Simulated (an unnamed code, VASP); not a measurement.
## Ca2ScGaC6N6: VASP beside the unnamed code

The input INCAR:

```
SYSTEM = Ca2ScGaC6N6
PREC     = Accurate       ! precision mode
ENCUT    = 600            ! plane-wave cutoff, eV
EDIFF    = 1E-7           ! SCF threshold, eV
ISMEAR   = 0              ! smearing method
SIGMA    = 0.1            ! smearing width, eV
LREAL    = Auto         
LASPH    = .True.         ! aspherical terms in the spheres
NELM     = 80             ! most SCF steps
ALGO     = Normal         ! electronic algorithm
ISIF     = 3              ! what is computed and relaxed
LWAVE    = .False.        ! write WAVECAR
LCHARG   = .False.        ! write CHGCAR
GGA      = PE             ! functional
IBRION   = 2              ! ionic algorithm
NSW      = 90             ! ionic steps
EDIFFG   = -0.04          ! ionic threshold
```

KPOINTS

```
Automatic mesh
0
Gamma
  4 4 4
  0 0 0
```

File POSCAR:

```
Ca2ScGaC6N6
1.0
    0.0000000000      5.1860000000      5.1860000000
    5.1860000000      0.0000000000      5.1860000000
    5.1860000000      5.1860000000      0.0000000000
Ca Sc Ga C N
2 1 1 6 6
Direct
    0.2500000000      0.2500000000      0.2500000000
    0.7500000000      0.7500000000      0.7500000000
    0.5000000000      0.5000000000      0.5000000000
    0.0000000000      0.0000000000      0.0000000000
    0.8172001500      0.1827998500      0.1827998500
    0.1827998500      0.8172001500      0.1827998500
    0.1827998500      0.1827998500      0.8172001500
    0.1827998500      0.8172001500      0.8172001500
    0.8172001500      0.1827998500      0.8172001500
    0.8172001500      0.8172001500      0.1827998500
    0.7043964500      0.2956035500      0.2956035500
    0.2956035500      0.7043964500      0.2956035500
    0.2956035500      0.2956035500      0.7043964500
    0.2956035500      0.7043964500      0.7043964500
    0.7043964500      0.2956035500      0.7043964500
    0.7043964500      0.7043964500      0.2956035500
```

Input for the unnamed code:

```yaml
crystal:
  lattice:
    - [0.0, 5.186, 5.186]
    - [5.186, 0.0, 5.186]
    - [5.186, 5.186, 0.0]
  atoms:
    - { symbol: Ca, position: [0.25, 0.25, 0.25] }
    - { symbol: Ca, position: [0.75, 0.75, 0.75] }
    - { symbol: Sc, position: [0.5, 0.5, 0.5] }
    - { symbol: Ga, position: [0.0, 0.0, 0.0] }
    - { symbol: C, position: [0.81720015, 0.18279985, 0.18279985] }
    - { symbol: C, position: [0.18279985, 0.81720015, 0.18279985] }
    - { symbol: C, position: [0.18279985, 0.18279985, 0.81720015] }
    - { symbol: C, position: [0.18279985, 0.81720015, 0.81720015] }
    - { symbol: C, position: [0.81720015, 0.18279985, 0.81720015] }
    - { symbol: C, position: [0.81720015, 0.81720015, 0.18279985] }
    - { symbol: "N", position: [0.70439645, 0.29560355, 0.29560355] }
    - { symbol: "N", position: [0.29560355, 0.70439645, 0.29560355] }
    - { symbol: "N", position: [0.29560355, 0.29560355, 0.70439645] }
    - { symbol: "N", position: [0.29560355, 0.70439645, 0.70439645] }
    - { symbol: "N", position: [0.70439645, 0.29560355, 0.70439645] }
    - { symbol: "N", position: [0.70439645, 0.70439645, 0.29560355] }
basis:
  ecutwfc: 420
kpoints:
  mp_grid: { grid: [4, 4, 4] }
hamiltonian:
  xc: pbe
scf:
  occupations: { method: gaussian, width: 0.1 }
  lower_state_search: "off"
output:
  forces: true
  stress: true
  eigenvalues: true
relax:
  adjacent_minimum: "off"
  f_tol: 0.04
  max_steps: 70
  cell: { stress_tol: 0.4 }
```

Alike in both runs: task relaxation of cell and atoms; functional PBE; k mesh 4 × 4 × 4; occupations gaussian, width 0.1 eV; no spin polarisation.

|  | VASP | unnamed code |
| --- | --- | --- |
| version | VASP 6.6.1 | unnamed code |
| potentials or method | VASP PAW PBE potentials, release 64 (Ca_sv, Sc_sv, Ga_d, C, N) | scalar-relativistic, plane waves, PAW |
| plane-wave cutoff (eV) | 600 | 420 |
| valence electrons in the cell | 98 | 98 |

VASP gave:

```
gap on the k mesh at the Fermi level, each at its own relaxed structure (eV)  : none
relaxed volume (Å³/atom)                                                      : 20.74
relaxed length of the cell vector where the two differ most in proportion (Å) : 7.771
```

Q: What did the unnamed code give for the same quantities?

A: gap on the k mesh at the Fermi level, each at its own relaxed structure (eV): none; relaxed volume (Å³/atom): 20.70; relaxed length of the cell vector where the two differ most in proportion (Å): 7.766.

A gap of «none» marks a metal or a gap that the smearing closes.

Noted on VASP's run: the standard files for N, O and F lose accuracy on very short bonds; the volume moved by over 15 %.

Time and hardware:

|  | VASP | unnamed code |
| --- | --- | --- |
| wall time | not given | 60 s |
| run on | 1 core | 1 thread |
| processor | Intel Xeon 6975P-C (Granite Rapids) | Intel Xeon Platinum 8559C (Emerald Rapids) |
| launch command | `mpirun -np 1 vasp_std > vasp.out` | `dft run input.yaml --threads 1 --pin off --max-ram 2560MiB --backend cpu --events-out ev --progress --plain --runs-dir out` |

Each time is that of a single run on a shared host, so it is rough. The unnamed code's time covers its whole relaxation, of 8 steps. The unnamed code was a development build. These times show the scale of the cost.
